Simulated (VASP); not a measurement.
Tc12H (a cell with a defect): single point with LDA

System: Tc12H (a cell with a defect).

```
Tc H
1.0
     5.48000    0.00000    0.00000
    -4.11000    7.11873    0.00000
     0.00000    0.00000    4.39496
Tc H
12 1
Direct
  0.95541 0.95237 0.97135
  0.16993 0.19915 0.50119
  0.01030 0.31750 0.94064
  0.10561 0.55128 0.50328
  0.96212 0.63954 0.94004
  0.14364 0.87577 0.52128
  0.49192 0.98896 0.97775
  0.64822 0.21670 0.53634
  0.49198 0.32466 0.99263
  0.60914 0.52165 0.48526
  0.43197 0.62883 0.95431
  0.60616 0.84788 0.50214
  0.88389 0.10928 0.18223
```

```
Program                : VASP 6.6.1
Task                   : single point
Functional             : LDA
Potentials or basis    : VASP PAW LDA potentials, release 64 (Tc_pv, H)
Cutoff                 : 400 eV
k mesh                 : 2 × 2 × 2
Occupations            : fermi-dirac, width 0.05 eV
Spin                   : no spin polarisation
Dipole correction      : no
Further INCAR settings : ALGO = Normal; EDIFF = 1e-06; NBANDS = 90
```

The pressure is 2.1 GPa and the largest force is 3.501 eV/Å. The band gap on the k mesh is zero (an odd number of electrons rules out a gap without spin polarisation).

Forces in eV/Å, atoms in the order of the input:
```
Tc   0.119  1.057  0.437
Tc  -1.694 -0.301 -0.038
Tc  -1.639 -1.016  1.282
Tc   2.027 -1.391 -2.493
Tc  -1.026  0.241  2.646
Tc   0.522  0.313 -1.756
Tc  -0.761 -1.151  0.190
Tc   1.126 -1.390 -1.622
Tc  -0.028 -0.666 -0.614
Tc   0.287  1.290  0.205
Tc   1.151  1.470  1.083
Tc   0.622  1.585  0.107
H   -0.705 -0.043  0.572
```

Stress tensor (GPa, compression positive):
```
 2.31 -2.26 -3.29
-2.26  1.37  0.34
-3.29  0.34  2.50
```

Levels at points of the mesh, in eV from the Fermi level:
| k point | band 77 | band 78 | band 79 | band 80 | band 81 | band 82 |
| --- | --- | --- | --- | --- | --- | --- |
| (0.00, 0.00, 0.00) | -0.34 | -0.20 | -0.05 | 0.45 | 0.81 | 1.09 |
| (0.50, 0.00, 0.00) | -0.18 | -0.09 | 0.03 | 0.08 | 0.33 | 0.49 |
| (0.00, 0.50, 0.00) | -0.46 | -0.37 | -0.32 | -0.10 | 0.09 | 0.29 |
| (0.50, 0.50, 0.00) | -0.30 | -0.26 | -0.22 | -0.03 | 0.10 | 0.15 |
| (0.00, 0.00, 0.50) | 0.08 | 0.21 | 0.35 | 0.61 | 0.81 | 1.01 |
| (0.50, 0.00, 0.50) | -0.53 | -0.29 | -0.17 | 0.04 | 0.11 | 0.37 |
| (0.00, 0.50, 0.50) | 0.27 | 0.33 | 0.56 | 0.88 | 1.00 | 1.19 |
| (0.50, 0.50, 0.50) | -0.62 | -0.54 | -0.40 | -0.19 | 0.14 | 0.20 |

It took 110 s on 1 thread of Intel(R) Xeon(R) Platinum 8259CL CPU @ 2.50GHz (Skylake/Cascade Lake), with other jobs on the host, peak memory 0.21 GiB.

Caveat: the k points lie up to 0.71 Å⁻¹ apart, too coarse for converged energies and pressures of a metal; the atoms stand as in a frame of molecular dynamics.
